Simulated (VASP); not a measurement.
A run of VASP 6.6.1 is set up as follows.

Contents of INCAR:

```
SYSTEM = BP
PREC = Accurate
ENCUT = 520
EDIFF = 1E-6
ISMEAR = 0
SIGMA = 0.05
LREAL = .FALSE.
LASPH = .TRUE.
NELM = 100
ALGO = Normal
ISIF = 2
LWAVE = .FALSE.
LCHARG = .FALSE.
GGA = PE
NBANDS = 21
```

File KPOINTS:

```
Automatic mesh
0
G
  12 12 4
  0 0 0
```

The input POSCAR:

```
BP
1.0
    3.2161365136      0.0000000000      0.0000000000
   -1.6080682568      2.7852559228      0.0000000000
    0.0000000000      0.0000000000      7.8778934015
B P
3 3
Direct
    0.0000000000      0.0000000000      0.0000000000
    0.3333333333      0.6666666667      0.3333333333
    0.6666666667      0.3333333333      0.6666666667
    0.6666666667      0.3333333333      0.4166666667
    0.3333333333      0.6666666667      0.0833333333
    0.0000000000      1.0000000000      0.7500000000
```

Potentials or basis: VASP PAW PBE potentials, release 64 (B, P).

Run with:

```bash
$ cat potpaw_PBE.64/B/POTCAR potpaw_PBE.64/P/POTCAR > POTCAR
$ mpirun -np 1 vasp_std > vasp.out
```

(1) Predict the pressure.

(2) What does it give for the band gap on the k mesh?

Answers

(1) -0.2 GPa.

(2) 1.30 eV.

Timing: the PBE single point behind this (6 atoms in its input) needed 2.3 min of wall time on one MPI rank of AMD EPYC 7R13. The host was shared with other jobs.
